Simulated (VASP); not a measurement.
# Ni (Pm-3n) in VASP: single point with PBE

Aim: the single point of Ni with PBE.

Program: VASP 6.6.1. These are calculated values, not measurements. Logs are shortened: lines on timing, memory, paths and dates and some standing lists are left out, and cuts for length are marked.

### 1 The cell of the first run

It takes space group Pm-3n (No. 223, cubic). Conventional cell: a = 4.468 Å, b = 4.468 Å, c = 4.468 Å, α = 90.00°, β = 90.00°, γ = 90.00°. Within 3.3 Å of Ni (site symmetry m-3) lie 12 Ni at 2.50 Å. Within 3.0 Å of Ni (site symmetry -4m2) lie 14 Ni at 2.23 to 2.74 Å.

### 2 Single point, PBE, collinear spin, ferromagnetic start

INCAR reads:

```
SYSTEM = Ni
ALGO     = Normal         ! electronic algorithm
EDIFF    = 1E-6           ! SCF threshold, eV
ENCUT    = 520            ! plane-wave cutoff, eV
GGA      = PE             ! functional
ISIF     = 2              ! what is computed and relaxed
ISMEAR   = 0              ! smearing method
ISPIN    = 2              ! spin polarisation
LASPH    = .TRUE.         ! aspherical terms in the spheres
LCHARG   = .FALSE.        ! write CHGCAR
LMAXMIX  = 4              ! l up to which the mixer works
LORBIT   = 11             ! projections on sites
LREAL    = .FALSE.        ! projectors in reciprocal space
LWAVE    = .FALSE.        ! write WAVECAR
MAGMOM   = 0.68 0.68 0.68 0.68 0.68 0.68 0.68 0.68 ! initial moments
NBANDS   = 54             ! bands
NELM     = 150            ! most SCF steps
PREC     = Accurate       ! precision mode
SIGMA    = 0.1            ! smearing width, eV
```

KPOINTS reads:

```
k-points
0
G
  4 4 4
  0 0 0
```

POSCAR reads:

```
Ni
1.0
    4.4682523190      0.0000000000      0.0000000000
    0.0000000000      4.4682523190      0.0000000000
    0.0000000000      0.0000000000      4.4682523190
Ni
8
Direct
    0.5000000000      0.5000000000      0.5000000000
    0.0000000000      0.0000000000      0.0000000000
    0.2500000000      0.0000000000      0.5000000000
    0.5000000000      0.2500000000      0.0000000000
    0.5000000000      0.7500000000      0.0000000000
    0.7500000000      0.0000000000      0.5000000000
    0.0000000000      0.5000000000      0.7500000000
    0.0000000000      0.5000000000      0.2500000000
```

Potentials or basis: VASP PAW PBE potentials, release 64 (Ni).

Run with:

```bash
$ cat potpaw_PBE.64/Ni/POTCAR > POTCAR
$ mpirun -np 1 vasp_std > vasp.out
```

OUTCAR:

```text
SYSTEM = Ni
   EDIFF = 1E-6
   ENCUT = 520
   GGA = PE
   ISIF = 2
   ISMEAR = 0
   ISPIN = 2
   LASPH = .TRUE.
   LORBIT = 11
   LREAL = .FALSE.
   NELM = 150
   PREC = Accurate

 ion  position               nearest neighbor table
   1  0.500  0.500  0.500-   3 2.50   4 2.50   5 2.50   6 2.50   7 2.50   8 2.50   4 2.50   5 2.50
                             3 2.50   6 2.50   7 2.50   8 2.50
   2  0.000  0.000  0.000-   3 2.50   4 2.50   5 2.50   6 2.50   7 2.50   8 2.50   3 2.50   6 2.50
                             7 2.50   8 2.50   4 2.50   5 2.50
   3  0.250  0.000  0.500-   6 2.23   6 2.23   1 2.50   2 2.50   1 2.50   2 2.50   4 2.74   5 2.74
                             4 2.74   5 2.74   8 2.74   7 2.74   8 2.74   7 2.74
   4  0.500  0.250  0.000-   5 2.23   5 2.23   1 2.50   1 2.50   2 2.50   2 2.50   3 2.74   6 2.74
                             6 2.74   3 2.74   8 2.74   7 2.74   7 2.74   8 2.74
   5  0.500  0.750  0.000-   4 2.23   4 2.23   1 2.50   1 2.50   2 2.50   2 2.50   3 2.74   6 2.74
                             6 2.74   3 2.74   8 2.74   7 2.74   7 2.74   8 2.74
   6  0.750  0.000  0.500-   3 2.23   3 2.23   1 2.50   2 2.50   1 2.50   2 2.50   4 2.74   5 2.74
                             5 2.74   4 2.74   8 2.74   7 2.74   8 2.74   7 2.74
   7  0.000  0.500  0.750-   8 2.23   8 2.23   1 2.50   2 2.50   2 2.50   1 2.50   3 2.74   4 2.74
                             5 2.74   3 2.74   6 2.74   6 2.74   4 2.74   5 2.74
   8  0.000  0.500  0.250-   7 2.23   7 2.23   1 2.50   2 2.50   2 2.50   1 2.50   3 2.74   4 2.74
                             5 2.74   3 2.74   6 2.74   6 2.74   4 2.74   5 2.74

  LATTYP: Found a simple cubic cell.
 ALAT       =     4.4682523190

  Lattice vectors:

 A1 = (   4.4682523190,   0.0000000000,   0.0000000000)
 A2 = (   0.0000000000,   4.4682523190,   0.0000000000)
 A3 = (   0.0000000000,   0.0000000000,   4.4682523190)

Analysis of symmetry for initial positions (statically):
=====================================================================
 Subroutine PRICEL returns:
 Original cell was already a primitive cell.

 Routine SETGRP: Setting up the symmetry group for a
 simple cubic supercell.

 Subroutine GETGRP returns: Found 48 space group operations
 (whereof 24 operations were pure point group operations)
 out of a pool of 48 trial point group operations.

The static configuration has the point symmetry T_h .
 The point group associated with its full space group is O_h .

Analysis of symmetry for dynamics (positions and initial velocities):
=====================================================================
 Subroutine PRICEL returns:
 Original cell was already a primitive cell.

 Routine SETGRP: Setting up the symmetry group for a
 simple cubic supercell.

 Subroutine GETGRP returns: Found 48 space group operations
 (whereof 24 operations were pure point group operations)
 out of a pool of 48 trial point group operations.

The dynamic configuration has the point symmetry T_h .
 The point group associated with its full space group is O_h .

Analysis of structural, dynamic, and magnetic symmetry:
=====================================================================
 Subroutine PRICEL returns:
 Original cell was already a primitive cell.

 Routine SETGRP: Setting up the symmetry group for a
 simple cubic supercell.

 Subroutine GETGRP returns: Found 48 space group operations
 (whereof 24 operations were pure point group operations)
 out of a pool of 48 trial point group operations.

The overall configuration has the point symmetry T_h .
 The point group associated with its full space group is O_h .

 Subroutine INISYM returns: Found 48 space group operations
 (whereof 24 operations are pure point group operations),
 and found     1 'primitive' translations

----------------------------------------------------------------------------------------

                                     Primitive cell

  volume of cell :      89.2099

  direct lattice vectors                    reciprocal lattice vectors
     4.468252319  0.000000000  0.000000000     0.223801148  0.000000000  0.000000000
     0.000000000  4.468252319  0.000000000     0.000000000  0.223801148  0.000000000
     0.000000000  0.000000000  4.468252319     0.000000000  0.000000000  0.223801148

  length of vectors
     4.468252319  4.468252319  4.468252319     0.223801148  0.223801148  0.223801148

  position of ions in fractional coordinates (direct lattice)
     0.500000000  0.500000000  0.500000000
     0.000000000  0.000000000  0.000000000
     0.250000000  0.000000000  0.500000000
     0.500000000  0.250000000  0.000000000
     0.500000000  0.750000000  0.000000000
     0.750000000  0.000000000  0.500000000
     0.000000000  0.500000000  0.750000000
     0.000000000  0.500000000  0.250000000

  ion indices of the primitive-cell ions
   primitive index   ion index
                 1           1
                 2           2
                 3           3
                 4           4
                 5           5
                 6           6
                 7           7
                 8           8
[... 29 lines left out ...]
  0.000000  0.000000  0.000000      1.000000
  0.250000  0.000000  0.000000      6.000000
  0.500000  0.000000  0.000000      3.000000
  0.250000  0.250000  0.000000     12.000000
  0.500000  0.250000  0.000000     12.000000
  0.500000  0.500000  0.000000      3.000000
  0.250000  0.250000  0.250000      8.000000
  0.500000  0.250000  0.250000     12.000000
  0.500000  0.500000  0.250000      6.000000
  0.500000  0.500000  0.500000      1.000000
   k-points           NKPTS =     10   k-points in BZ     NKDIM =     10   number of bands    NBANDS=     54
   number of dos      NEDOS =    301   number of ions     NIONS =      8
   total plane-waves  NPLWV =  46656
   dimension x,y,z NGX =    36 NGY =   36 NGZ =   36
   dimension x,y,z NGXF=    72 NGYF=   72 NGZF=   72
   ions per type =               8
   NGX,Y,Z   is equivalent  to a cutoff of  13.39, 13.39, 13.39 a.u.
   NGXF,Y,Z  is equivalent  to a cutoff of  26.79, 26.79, 26.79 a.u.
 SYSTEM =  Ni
   PREC   = accura    normal or accurate (medium, high low for compatibility)
   ISTART =      0    job   : 0-new  1-cont  2-samecut
   ICHARG =      2    charge: 1-file 2-atom 10-const
   ISPIN  =      2    spin polarized calculation?
   LNONCOLLINEAR =      F non collinear calculations
   LSORBIT =      F    spin-orbit coupling
   LASPH  =      T    aspherical Exc in radial PAW
   ENCUT  =  520.0 eV  38.22 Ry    6.18 a.u.   8.31  8.31  8.31*2*pi/ulx,y,z
   NELM   =    150;   NELMIN=  2; NELMDL= -5     # of ELM steps
   EDIFF  = 0.1E-05   stopping-criterion for ELM
   LREAL  =      F    real-space projection
   EDIFFG = 0.1E-04   stopping-criterion for IOM
   NSW    =      0    number of steps for IOM
   IBRION =     -1    ionic relax: 0-MD 1-quasi-New 2-CG
   NFREE  =      0    steps in history (QN), initial steepest desc. (CG)
   ISIF   =      2    stress and relaxation
   ISYM   =      2    0-nonsym 1-usesym 2-fastsym
   POTIM  = 0.5000    time-step for ionic-motion
   TEBEG  =    0.0;   TEEND  =   0.0 temperature during run
   PSTRESS=    0.0 pullay stress
   NELECT =      80.0000    total number of electrons
   NUPDOWN=      -1.0000    fix difference up-down
   EMIN   =  10.00;   EMAX   =-10.00  energy-range for DOS
   EFERMI =   0.00;   METHOD = LEGACY
   ISMEAR =     0;   SIGMA  =   0.10  broadening in eV -4-tet -1-fermi 0-gaus
   EFERMI_NEDOS =   21; number of points for ismear=-14 and -15
   IALGO  =     38    algorithm
   IMIX   =      4    mixing-type and parameters
     AMIX     =   0.40;   BMIX     =  1.00
     AMIX_MAG =   1.60;   BMIX_MAG =  1.00
  volume/ion in A,a.u.               =      11.15        75.25
  Fermi-wavevector in a.u.,A,eV,Ry     =   1.578703  2.983316 33.909849  2.492304
  Thomas-Fermi vector in A             =   2.679194
   LORBIT       =     11    0 simple, 1 ext, 2 COOP (PROOUT), +10 PAW based schemes
   GGA     = PE    functional components
   LHFCALC =     F    Hartree Fock is set to
   AEXX    =    0.0000 exact exchange contribution
   IVDW    =     0    specifies the selected vdW correction
   LEPSILON=     F    determine dielectric tensor
   LRPA    =     F    only Hartree local field effects (RPA)
 spin polarized calculation
 Gauss-broadening in eV      SIGMA  =   0.10
  energy-cutoff  :      520.00
  volume of cell :       89.21
 maximum number of plane-waves:      2469
 NGX is ok and might be reduce to    36

 number of electron      79.9999938 magnetization       4.7616217

 Free energy of the ion-electron system (eV)
  ---------------------------------------------------
  ext. energy  EPLUGINS =         0.00000000
  ---------------------------------------------------
  free energy    TOTEN  =       -42.65670020 eV

  energy without entropy =      -42.54867248  energy(sigma->0) =      -42.60268634

 E-fermi :   9.0279     XC(G=0): -13.0957

 val. band max:        9.0149422768   @ k =   0.5000   0.5000   0.2500
 cond. band min:       9.0356148299   @ k =   0.2500   0.2500   0.0000
 fundamental gap:      0.0206725531
 Fermi energy:         9.0279024122

 spin component 1

 k-point     1 :       0.0000    0.0000    0.0000
  band No.  band energies     occupation
      1       0.1953      1.00000
      2       4.2863      1.00000
      3       4.2863      1.00000
      4       4.9072      1.00000
      5       5.2871      1.00000
      6       5.2871      1.00000
[... 539 lines left out ...]
     51      23.1483      0.00000
     52      23.1515      0.00000
 Fermi energy:         9.0279024122

 spin component 2

 k-point     1 :       0.0000    0.0000    0.0000
  band No.  band energies     occupation
      1       0.1742      1.00000
      2       4.6368      1.00000
      3       4.6368      1.00000
      4       5.1992      1.00000
      5       5.7937      1.00000
      6       5.7937      1.00000
[... 539 lines left out ...]
     51      23.2609      0.00000
     52      23.2640      0.00000
 [bands above 52 left out]

------------------------ aborting loop because EDIFF is reached ----------------------------------------

  FORCE on cell =-STRESS in cart. coord.  units (eV):
  Direction    XX          YY          ZZ          XY          YZ          ZX
  --------------------------------------------------------------------------------------
  -------------------------------------------------------------------------------------
  Total        0.0680380      0.0680380      0.0680380      0.0000000      0.0000000     -0.0000000
  in kB        1.2219372      1.2219372      1.2219372      0.0000000      0.0000000     -0.0000000
  external PRESSURE =       1.2219372 kB  Pullay stress =       0.0000000 kB

 VOLUME and BASIS-vectors are now :
 -----------------------------------------------------------------------------
  energy-cutoff  :      520.00
  volume of cell :       89.21
      direct lattice vectors                 reciprocal lattice vectors
     4.468252319  0.000000000  0.000000000     0.223801148  0.000000000  0.000000000
     0.000000000  4.468252319  0.000000000     0.000000000  0.223801148  0.000000000
     0.000000000  0.000000000  4.468252319     0.000000000  0.000000000  0.223801148

 POSITION                                       TOTAL-FORCE (eV/Angst)
 -----------------------------------------------------------------------------------
      2.23413      2.23413      2.23413         0.000000     -0.000000     -0.000000
      0.00000      0.00000      0.00000         0.000000     -0.000000     -0.000000
      1.11706      0.00000      2.23413         0.000000      0.000000      0.000000
      2.23413      1.11706      0.00000         0.000000     -0.000000     -0.000000
      2.23413      3.35119      0.00000        -0.000000      0.000000     -0.000000
      3.35119      0.00000      2.23413        -0.000000     -0.000000      0.000000
      0.00000      2.23413      3.35119         0.000000     -0.000000      0.000000
      0.00000      2.23413      1.11706        -0.000000      0.000000     -0.000000
 -----------------------------------------------------------------------------------
    total drift:                                0.000000      0.000000     -0.000000

  FREE ENERGIE OF THE ION-ELECTRON SYSTEM (eV)
  ---------------------------------------------------
  free  energy   TOTEN  =       -42.6567001987 eV

  energy  without entropy=      -42.5486724762  energy(sigma->0) =      -42.60268634

 total charge

# of ion       s       p       d       tot
------------------------------------------
    1        0.493   0.486   8.313   9.292
    2        0.493   0.486   8.313   9.292
    3        0.486   0.473   8.334   9.293
    4        0.486   0.473   8.334   9.293
    5        0.486   0.473   8.334   9.293
    6        0.486   0.473   8.334   9.293
    7        0.486   0.473   8.334   9.293
    8        0.486   0.473   8.334   9.293
--------------------------------------------------
tot          3.901   3.811  66.630  74.342

 magnetization (x)

# of ion       s       p       d       tot
------------------------------------------
    1       -0.005  -0.024   0.633   0.603
    2       -0.005  -0.024   0.633   0.603
    3       -0.003  -0.019   0.629   0.606
    4       -0.003  -0.019   0.629   0.606
    5       -0.003  -0.019   0.629   0.606
    6       -0.003  -0.019   0.629   0.606
    7       -0.003  -0.019   0.629   0.606
    8       -0.003  -0.019   0.629   0.606
--------------------------------------------------
tot         -0.031  -0.162   5.038   4.845
```

Run time: 53 s. Hardware: 1 thread of Intel Xeon 6975P-C (Granite Rapids), shared host; peak memory 0.26 GiB.

Results:

| Property | Result |
| --- | --- |
| Free energy | -42.6567 eV |
| Pressure | 0.1 GPa |
| Net moment | 4.76 μB per cell |
| Site moments | Ni +0.60, +0.61 (each value once) μB |
| Valence electrons inside the program's atomic spheres | Ni 9.29 |
